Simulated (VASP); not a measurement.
# CdF2 in VASP: further runs

Runs on CdF2. Level: PBE+D3(BJ). Tasks: single point.

Program: VASP 6.6.1. These are calculated values, not measurements. Logs are shortened: lines on timing, memory, paths and dates and some standing lists are left out, and cuts for length are marked.

## Step 1: The cell of the first run

The typed cell holds 6 atoms: a = 3.653 Å, b = 3.653 Å, c = 7.176 Å, α = 90.00°, β = 90.00°, γ = 119.98°.

## Step 2: Single point, PBE+D3(BJ)

Input file INCAR:

```
ALGO = Normal
EDIFF = 1E-6
ENCUT = 600
GGA = PE
GGA_COMPAT = F
ISIF = 2
ISMEAR = 0
IVDW = 12
LASPH = T
LCHARG = T
LELF = T
LREAL = F
LVHAR = T
LWAVE = F
NBANDS = 43
NELM = 120
PREC = Accurate
SIGMA = 0.1
```

Input file KPOINTS:

```
k-points
0
Gamma
  6 6 2
```

Input file POSCAR:

```
CdF2
1.0
    1.8269178913     -3.1629912564      0.0000015016
    1.8269178913      3.1629912564      0.0000015016
    0.0000131865      0.0000000000      7.1760141322
Cd F
2 4
Direct
    0.6707237645      1.0040044149      0.1641909629
    1.0040044149      0.6707237645      0.6641909629
    0.3373673248      0.3373633431      0.2766589235
    1.0040197940      0.6707073587      0.0253790936
    0.6707073587      1.0040197940      0.5253790936
    0.3373633431      0.3373673248      0.7766589235
```

Potentials or basis: VASP PAW PBE potentials, release 64 (Cd_sv_GW, F).

Started as:

```sh
> cat potpaw_PBE.64/Cd_sv_GW/POTCAR potpaw_PBE.64/F/POTCAR > POTCAR
> mpirun -np 1 vasp_std > vasp.out
```

OUTCAR:

```text
EDIFF = 1E-6
   ENCUT = 600
   GGA = PE
   ISIF = 2
   ISMEAR = 0
   IVDW = 12
   LASPH = T
   LREAL = F
   NELM = 120
   PREC = Accurate
 IVDW          = 12

 ion  position               nearest neighbor table
   1  0.671  0.004  0.164-   3 2.26   3 2.26   3 2.26
   2  0.004  0.671  0.664-   6 2.26   6 2.26   6 2.26
   3  0.337  0.337  0.277-   1 2.26   1 2.26   1 2.26
   4  0.004  0.671  0.025-
   5  0.671  0.004  0.525-
   6  0.337  0.337  0.777-   2 2.26   2 2.26   2 2.26

  LATTYP: Found a base centered orthorhombic cell.
 ALAT       =     3.6538357826
 B/A-ratio  =     1.7313264441
 C/A-ratio  =     1.9639673371

  Lattice vectors:

 A1 = (   1.8269178913,  -3.1629912564,   0.0000015016)
 A2 = (   1.8269178913,   3.1629912564,   0.0000015016)
 A3 = (   0.0000131865,   0.0000000000,   7.1760141322)

Analysis of symmetry for initial positions (statically):
=====================================================================
 Subroutine PRICEL returns:
 Original cell was already a primitive cell.

 Routine SETGRP: Setting up the symmetry group for a
 base centered orthorhombic supercell.

 Subroutine GETGRP returns: Found  4 space group operations
 (whereof  1 operations were pure point group operations)
 out of a pool of  8 trial point group operations.

The static configuration has the point symmetry C_1 .
 The point group associated with its full space group is C_2v.

Analysis of symmetry for dynamics (positions and initial velocities):
=====================================================================
 Subroutine PRICEL returns:
 Original cell was already a primitive cell.

 Routine SETGRP: Setting up the symmetry group for a
 base centered orthorhombic supercell.

 Subroutine GETGRP returns: Found  4 space group operations
 (whereof  1 operations were pure point group operations)
 out of a pool of  8 trial point group operations.

The dynamic configuration has the point symmetry C_1 .
 The point group associated with its full space group is C_2v.

 Subroutine INISYM returns: Found  4 space group operations
 (whereof  1 operations are pure point group operations),
 and found     1 'primitive' translations

----------------------------------------------------------------------------------------

                                     Primitive cell

  volume of cell :      82.9336

  direct lattice vectors                    reciprocal lattice vectors
     1.826917891 -3.162991256  0.000001502     0.273684987 -0.158078211 -0.000000503
     1.826917891  3.162991256  0.000001502     0.273684987  0.158078211 -0.000000503
     0.000013186  0.000000000  7.176014132    -0.000000115  0.000000000  0.139353126

  length of vectors
     3.652689786  3.652689786  7.176014132     0.316057263  0.316057263  0.139353126

  position of ions in fractional coordinates (direct lattice)
     0.670723765  0.004004415  0.164190963
     0.004004415  0.670723765  0.664190963
     0.337367325  0.337363343  0.276658924
     0.004019794  0.670707359  0.025379094
     0.670707359  0.004019794  0.525379094
     0.337363343  0.337367325  0.776658924

  ion indices of the primitive-cell ions
   primitive index   ion index
                 1           1
                 2           2
                 3           3
                 4           4
                 5           5
                 6           6

----------------------------------------------------------------------------------------

 KPOINTS: k-points

Automatic generation of k-mesh.
 Grid dimensions read from file:
 generate k-points for:    6    6    2

 Generating k-lattice:

  Cartesian coordinates                     Fractional coordinates (reciprocal lattice)
     0.045614165 -0.026346369 -0.000000084     0.166666667  0.000000000  0.000000000
     0.045614165  0.026346369 -0.000000084     0.000000000  0.166666667  0.000000000
    -0.000000057  0.000000000  0.069676563     0.000000000  0.000000000  0.500000000

  Length of vectors
     0.052676210  0.052676210  0.069676563

  Shift w.r.t. Gamma in fractional coordinates (k-lattice)
     0.000000000  0.000000000  0.000000000

 Subroutine IBZKPT returns following result:
 ===========================================

 Found     26 irreducible k-points:

 Following reciprocal coordinates:
            Coordinates               Weight
  0.000000  0.000000  0.000000      1.000000
  0.166667  0.000000  0.000000      4.000000
  0.333333  0.000000  0.000000      4.000000
  0.500000  0.000000  0.000000      2.000000
  0.166667  0.166667  0.000000      2.000000
  0.333333  0.166667  0.000000      4.000000
[... 16 lines left out ...]
  0.333333  0.333333  0.500000      2.000000
  0.500000  0.333333  0.500000      4.000000
 [... further k-points ...]
   k-points           NKPTS =     26   k-points in BZ     NKDIM =     26   number of bands    NBANDS=     43
   number of dos      NEDOS =    301   number of ions     NIONS =      6
   total plane-waves  NPLWV =  54000
   dimension x,y,z NGX =    30 NGY =   30 NGZ =   60
   dimension x,y,z NGXF=    60 NGYF=   60 NGZF=  120
   ions per type =               2   4
   NGX,Y,Z   is equivalent  to a cutoff of  13.65, 13.65, 13.90 a.u.
   NGXF,Y,Z  is equivalent  to a cutoff of  27.31, 27.31, 27.80 a.u.
 SYSTEM =  unknown system
   PREC   = accura    normal or accurate (medium, high low for compatibility)
   ISTART =      0    job   : 0-new  1-cont  2-samecut
   ICHARG =      2    charge: 1-file 2-atom 10-const
   ISPIN  =      1    spin polarized calculation?
   LNONCOLLINEAR =      F non collinear calculations
   LSORBIT =      F    spin-orbit coupling
   LASPH  =      T    aspherical Exc in radial PAW
   ENCUT  =  600.0 eV  44.10 Ry    6.64 a.u.   7.30  7.30 14.33*2*pi/ulx,y,z
   NELM   =    120;   NELMIN=  2; NELMDL= -5     # of ELM steps
   EDIFF  = 0.1E-05   stopping-criterion for ELM
   LREAL  =      F    real-space projection
   EDIFFG = 0.1E-04   stopping-criterion for IOM
   NSW    =      0    number of steps for IOM
   IBRION =     -1    ionic relax: 0-MD 1-quasi-New 2-CG
   NFREE  =      0    steps in history (QN), initial steepest desc. (CG)
   ISIF   =      2    stress and relaxation
   ISYM   =      2    0-nonsym 1-usesym 2-fastsym
   POTIM  = 0.5000    time-step for ionic-motion
   TEBEG  =    0.0;   TEEND  =   0.0 temperature during run
   PSTRESS=    0.0 pullay stress
   NELECT =      68.0000    total number of electrons
   NUPDOWN=      -1.0000    fix difference up-down
   EMIN   =  10.00;   EMAX   =-10.00  energy-range for DOS
   EFERMI =   0.00;   METHOD = LEGACY
   ISMEAR =     0;   SIGMA  =   0.10  broadening in eV -4-tet -1-fermi 0-gaus
   EFERMI_NEDOS =   21; number of points for ismear=-14 and -15
   IALGO  =     38    algorithm
   IMIX   =      4    mixing-type and parameters
     AMIX     =   0.40;   BMIX     =  1.00
     AMIX_MAG =   1.60;   BMIX_MAG =  1.00
  volume/ion in A,a.u.               =      13.82        93.28
  Fermi-wavevector in a.u.,A,eV,Ry     =   1.532267  2.895564 31.944320  2.347841
  Thomas-Fermi vector in A             =   2.639496
   LORBIT       =      0    0 simple, 1 ext, 2 COOP (PROOUT), +10 PAW based schemes
   GGA     = PE    functional components
   LHFCALC =     F    Hartree Fock is set to
   AEXX    =    0.0000 exact exchange contribution
   IVDW    =    12    specifies the selected vdW correction
   LEPSILON=     F    determine dielectric tensor
   LRPA    =     F    only Hartree local field effects (RPA)
 non-spin polarized calculation
 Gauss-broadening in eV      SIGMA  =   0.10
  energy-cutoff  :      600.00
  volume of cell :       82.93
 maximum number of plane-waves:      2800
 NGX is ok and might be reduce to    30
   NGX = 15   NGY = 15   NGZ = 29

 number of electron      67.9999995 magnetization

 Free energy of the ion-electron system (eV)
  ---------------------------------------------------
  ext. energy  EPLUGINS =         0.00000000
  ---------------------------------------------------
  free energy    TOTEN  =       -21.63476268 eV

  energy without entropy =      -21.63476268  energy(sigma->0) =      -21.63476268

 E-fermi :   0.8676     XC(G=0): -10.2554

 val. band max:        0.1597130031   @ k =   0.5000   0.0000   0.0000
 cond. band min:       2.9960980979   @ k =   0.0000   0.0000   0.0000
 fundamental gap:      2.8363850948
 Fermi energy:         0.8675606430

 k-point     1 :       0.0000    0.0000    0.0000
  band No.  band energies     occupation
      1     -98.4779      2.00000
      2     -98.4779      2.00000
      3     -59.6257      2.00000
      4     -59.6250      2.00000
      5     -59.5465      2.00000
      6     -59.5465      2.00000
[... 35 lines left out ...]
     42      14.8205      0.00000
     43      17.1795      0.00000

 k-point     2 :       0.1667    0.0000    0.0000
  band No.  band energies     occupation
      1     -98.4779      2.00000
      2     -98.4779      2.00000
      3     -59.6256      2.00000
      4     -59.6249      2.00000
      5     -59.5475      2.00000
      6     -59.5473      2.00000
[... 35 lines left out ...]
     42      14.9090      0.00000
     43      15.6397      0.00000

 k-point     3 :       0.3333    0.0000    0.0000
  band No.  band energies     occupation
      1     -98.4778      2.00000
      2     -98.4778      2.00000
      3     -59.6253      2.00000
      4     -59.6249      2.00000
      5     -59.5492      2.00000
      6     -59.5491      2.00000
[... 35 lines left out ...]
     42      14.6324      0.00000
     43      15.0321      0.00000

 k-point     4 :       0.5000    0.0000    0.0000
  band No.  band energies     occupation
      1     -98.4778      2.00000
      2     -98.4778      2.00000
      3     -59.6251      2.00000
      4     -59.6250      2.00000
      5     -59.5501      2.00000
      6     -59.5501      2.00000
[... 863 lines left out ...]
     42      14.4962      0.00000
     43      17.1750      0.00000

 k-point    23 :       0.3333    0.3333    0.5000
  band No.  band energies     occupation
      1     -98.4778      2.00000
      2     -98.4778      2.00000
      3     -59.6250      2.00000
      4     -59.6250      2.00000
      5     -59.5491      2.00000
      6     -59.5491      2.00000
[... 35 lines left out ...]
     42      13.4944      0.00000
     43      15.8207      0.00000

 k-point    24 :       0.5000    0.3333    0.5000
  band No.  band energies     occupation
      1     -98.4778      2.00000
      2     -98.4778      2.00000
      3     -59.6250      2.00000
      4     -59.6250      2.00000
      5     -59.5496      2.00000
      6     -59.5496      2.00000
[... 35 lines left out ...]
     42      13.6717      0.00000
     43      15.6276      0.00000

 [... further k-points ...]

------------------------ aborting loop because EDIFF is reached ----------------------------------------

 Edisp (eV)   -0.94907

 E8    (eV) :    -0.3594

  FORCE on cell =-STRESS in cart. coord.  units (eV):
  Direction    XX          YY          ZZ          XY          YZ          ZX
  --------------------------------------------------------------------------------------
  -------------------------------------------------------------------------------------
  Total      -0.29523    -0.28029    -0.47449    -0.00000     0.00000    -0.00000
  in kB      -5.70346    -5.41481    -9.16649    -0.00000     0.00000    -0.00002
  external pressure =       -6.76 kB  Pullay stress =        0.00 kB

 VOLUME and BASIS-vectors are now :
 -----------------------------------------------------------------------------
  energy-cutoff  :      600.00
  volume of cell :       82.93
      direct lattice vectors                 reciprocal lattice vectors
     1.826917891 -3.162991256  0.000001502     0.273684987 -0.158078211 -0.000000503
     1.826917891  3.162991256  0.000001502     0.273684987  0.158078211 -0.000000503
     0.000013186  0.000000000  7.176014132    -0.000000115  0.000000000  0.139353126

 POSITION                                       TOTAL-FORCE (eV/Angst)
 -----------------------------------------------------------------------------------
      1.23268     -2.10883      1.17824         0.000000      0.000474      0.014742
      1.23268      2.10883      4.76624         0.000000     -0.000474      0.014742
      1.23268     -0.00001      1.98531        -0.000000      0.000535     -0.002908
      1.23267      2.10873      0.18212        -0.000000      0.000037     -0.011834
      1.23268     -2.10873      3.77013        -0.000000     -0.000037     -0.011834
      1.23269      0.00001      5.57332        -0.000000     -0.000535     -0.002908
 -----------------------------------------------------------------------------------
    total drift:                               -0.008684     -0.000000     -0.003571

  FREE ENERGIE OF THE ION-ELECTRON SYSTEM (eV)
  ---------------------------------------------------
  free  energy   TOTEN  =       -22.5838314602 eV

  energy  without entropy=      -22.5838314602  energy(sigma->0) =      -22.58383146
```

Wall time 81 s (1 thread of Intel Xeon 6975P-C (Granite Rapids), shared host); peak memory 0.29 GiB.

What came out:

```
Free energy                : -22.5838 eV
Pressure                   : -0.7 GPa
Largest force              : 0.015 eV/Å
Band gap on the k mesh     : 2.84 eV, indirect (least direct gap 2.96 eV)
Dispersion energy per atom : -0.158 eV
```

Forces in eV/Å, atoms in the order of the input:
```
Cd   0.000  0.000  0.015
Cd   0.000  0.000  0.015
F    0.000  0.001 -0.003
F    0.000  0.000 -0.012
F    0.000  0.000 -0.012
F    0.000 -0.001 -0.003
```

Levels at points of the mesh, in eV from the valence-band top:
```tsv
k point	band 32	band 33	band 34	band 35	band 36	band 37
(0.00, 0.00, 0.00)	-0.39	-0.13	-0.13	2.84	5.90	7.71
(0.50, 0.00, 0.00)	-0.38	-0.31	0.00	7.03	7.14	9.49
(0.50, 0.50, 0.00)	-0.38	-0.31	0.00	7.04	7.14	9.49
(0.00, 0.00, 0.50)	-0.23	-0.23	-0.23	4.13	4.13	9.46
(0.50, 0.00, 0.50)	-0.48	-0.18	-0.18	7.17	7.17	9.09
(0.50, 0.50, 0.50)	-0.48	-0.18	-0.18	7.17	7.17	9.09
```

Caveat: the k points lie up to 0.44 Å⁻¹ apart. A k mesh can miss the band edges.

[end of part 1 of 2]
